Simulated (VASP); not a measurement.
I, 4 atoms in the cell. It takes space group Cmce (No. 64, orthorhombic). The conventional cell has a = 7.740 Å, b = 4.625 Å, c = 9.889 Å, α = 90.00°, β = 90.00°, γ = 90.00°. I (site symmetry m) has 3 I at 2.77 to 3.46 Å within 3.7 Å. 

| Item | Value |
| --- | --- |
| Program | VASP 6.6.1 |
| Task | single point |
| Functional | r2SCAN |
| Potentials or basis | VASP PAW PBE potentials, release 64 (I) |
| Cutoff | 550 eV |
| k mesh | 12 × 12 × 5 |
| Occupations | fermi-dirac, width 0.05 eV |
| Spin | no spin polarisation |
| Dipole correction | no |
| Further INCAR settings | ALGO = Normal; EDIFF = 1e-06; NBANDS = 22 |

Potentials or basis: VASP PAW PBE potentials, release 64 (I).

Run with:

```bash
$ cat potpaw_PBE.64/I/POTCAR > POTCAR
$ cp INCAR.step1 INCAR
$ mpirun -np 1 vasp_std > vasp.out
$ cp INCAR.step2 INCAR
$ mpirun -np 1 vasp_std > vasp.out
```

Hardware: 1 thread of Intel(R) Xeon(R) 6975P-C (Granite Rapids) (shared host).

Problem. How long does it take, and how much memory?

Solution. Run time: 19 min on 1 thread of Intel(R) Xeon(R) 6975P-C (Granite Rapids), with other jobs on the host, peak memory 0.61 GiB. Counts: k points 129.
